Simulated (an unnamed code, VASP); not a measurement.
Ge3P4 in VASP and in the unnamed code

```
Ge P
1.0
     4.30130    0.00000    0.00000
     0.00000    4.30130    0.00000
     0.00000    0.00000    7.65500
Ge P
3 4
Direct
  0.00000 0.50000 0.00000
  0.50000 0.00000 0.00000
  0.00000 0.00000 0.50000
  0.00000 0.50000 0.50000
  0.50000 0.00000 0.50000
  0.50000 0.50000 0.00000
  0.50000 0.50000 0.50000
```

Alike in both runs: task single point; functional PBE; k mesh 4 × 4 × 2; occupations gaussian, width 0.1 eV; no spin polarisation.

|  | VASP | unnamed code |
| --- | --- | --- |
| version | VASP 6.6.1 | unnamed code |
| potentials or method | VASP PAW PBE potentials, release 64 (Ge_d, P) | scalar-relativistic, plane waves, PAW |
| plane-wave cutoff (eV) | 520 | 420 |
| valence electrons in the cell | 62 | 62 |

The unnamed code gave:

```
gap on the k mesh at the Fermi level (eV)                     : none
pressure (GPa)                                                : 25.8
traceless stress, the component that is largest in VASP (GPa) : -27.53
```

Q: What did VASP give for the same quantities?

A: gap on the k mesh at the Fermi level (eV): none; pressure (GPa): 25.4; traceless stress, the component that is largest in VASP (GPa): -27.15.

A gap of «none» marks a metal or a gap that the smearing closes.

The k mesh is coarse, so the values compare programs but aren't converged.

Cost of the runs:

|  | VASP | unnamed code |
| --- | --- | --- |
| wall time | not given | 3.4 s |
| run on | 1 core | 1 thread |
| processor | Intel Xeon 6975P-C (Granite Rapids) | Intel Xeon at 2.6 GHz (Ice Lake) |
| launch command | `mpirun -np 1 vasp_std > vasp.out` | `dft run input.yaml --threads 1 --pin off --max-ram 2048MiB --backend cpu --events-out ev --progress --plain --runs-dir out` |

Each run was timed once on a shared host, so it is rough. A run may also have computed things that aren't shown. The unnamed code was a development build.
